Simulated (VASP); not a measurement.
MgO, 2 atoms in the cell. It takes space group Immm (No. 71, orthorhombic). Conventional cell: a = 2.913 Å, b = 2.948 Å, c = 4.119 Å, α = 90.00°, β = 90.00°, γ = 90.00°. Within 2.7 Å of Mg (site symmetry mmm) lie 6 O at 2.06 to 2.07 Å. O (site symmetry mmm) has 6 Mg at 2.06 to 2.07 Å within 2.7 Å.  This cell differs from its parent crystal: strained cell.

| Item | Value |
| --- | --- |
| Program | VASP 6.6.1 |
| Task | single point |
| Functional | LDA |
| Potentials or basis | VASP PAW LDA potentials, release 64 (Mg, O) |
| Cutoff | 600 eV |
| k mesh | 8 × 8 × 8 |
| Occupations | gaussian, width 0.02 eV |
| Spin | no spin polarisation |
| Dipole correction | no |
| Further INCAR settings | ALGO = Normal; EDIFF = 1e-06; NBANDS = 11 |

Potentials or basis: VASP PAW LDA potentials, release 64 (Mg, O).

The run is started by

```console
$ cat potpaw_LDA.64/Mg/POTCAR potpaw_LDA.64/O/POTCAR > POTCAR
$ mpirun -np 1 vasp_std > vasp.out
```

Hardware: 1 thread of Intel(R) Xeon(R) Platinum 8259CL CPU @ 2.50GHz (Skylake/Cascade Lake), with other jobs on the host.

How long does it take, and how much memory?

It took 10 s on 1 thread of Intel(R) Xeon(R) Platinum 8259CL CPU @ 2.50GHz (Skylake/Cascade Lake), with other jobs on the host, peak memory 0.14 GiB. Counts: scf iterations 11, k points 95.
